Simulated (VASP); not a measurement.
# MgO: single point with PBEsol

Crystal: MgO.

```xyz
2
Lattice="0.0000 2.0863 2.0863 2.0863 0.0000 2.0863 2.0863 2.0863 0.0000" Properties=species:S:1:pos:R:3 pbc="T T T"
Mg    0.0000    0.0000    0.0000
O     2.0863    2.0863    2.0863
```

```yaml
Program: VASP 6.6.1
Task: single point
Functional: PBEsol
Potentials_or_basis: VASP PAW PBE potentials, release 64 (Mg, O)
Cutoff: 600 eV
k_mesh: 8 × 8 × 8
Occupations: gaussian, width 0.01 eV
Spin: non-collinear spin, zero start, spin-orbit coupling
Starting_moments: "[[0.0, 0.0, 0.0], [0.0, 0.0, 0.0]] μB"
```

```yaml
Pressure: 4.2 GPa
Net_moment: 0.00 μB per cell
Valence_electrons_inside_the_program's_atomic_spheres: Mg 0.43; O 5.09
```

Moments on the atoms (μB; x, y, z):
```
Mg  0.00 0.00 0.00
O   0.00 0.00 0.00
```

Run time: 41 s on 1 thread of Intel Xeon 8259CL (shared host), peak memory 0.2 GiB.

Caveat: the cell stands under pressure; the PAW data sets were made with another functional, which shifts forces and pressure a little.
